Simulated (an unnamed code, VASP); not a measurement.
# One calculation of HfGa2As2, two programs

```
CELL_PARAMETERS angstrom
4.16614 0.00000 0.00000
-2.08307 3.60798 0.00000
0.00000 0.00000 7.01875
ATOMIC_POSITIONS crystal
Hf 0.00000 0.00000 0.00000
Ga 0.66667 0.33333 0.36751
Ga 0.33333 0.66667 0.63249
As 0.66667 0.33333 0.73305
As 0.33333 0.66667 0.26695
```

Change from the starting cell: species swapped into the EuZn2As2 type (P-3m1, No. 164).

Alike in both runs: task single point; functional PBE; k mesh 6 × 6 × 4; occupations gaussian, width 0.1 eV; no spin polarisation.

|  | VASP | unnamed code |
| --- | --- | --- |
| version | VASP 6.6.1 | unnamed code |
| potentials or method | VASP PAW PBE potentials, release 64 (Hf_pv, Ga_d, As) | scalar-relativistic, plane waves, PAW |
| plane-wave cutoff (eV) | 520 | 420 |
| valence electrons in the cell | 46 | 82 |

The unnamed code gave:

| Property | Result |
| --- | --- |
| gap on the k mesh at the Fermi level (eV) | none |
| pressure (GPa) | 1.9 |
| traceless stress, the component that is largest in VASP (GPa) | 1.08 |
| rms of the force components (eV/Å) | 0.906 |

What did VASP give for the same quantities?

gap on the k mesh at the Fermi level (eV): none; pressure (GPa): 2.0; traceless stress, the component that is largest in VASP (GPa): 1.03; rms of the force components (eV/Å): 0.920.

Atom by atom the forces differ by 0.014 eV/Å (rms over components). A gap of «none» marks a metal or a gap that the smearing closes. With one functional, cell and mesh, what is left measures potentials, basis and numerics. VASP's potentials hold 46 valence electrons a cell and the unnamed code's 82, so a difference there can come from the potentials and not from the codes.

Spin-orbit coupling is off throughout.

How long it took:

- unnamed code: 3.6 s of wall time on 1 thread of an Intel Xeon 6975P-C (Granite Rapids), started by `dft run input.yaml --threads 1 --pin off --max-ram 2560MiB --backend cpu --events-out ev --progress --plain --runs-dir out`.

Each run was timed once on a host shared with other jobs, which can slow it. A time includes anything else that the run computed. The unnamed code was a development build. These times show the scale of the cost.
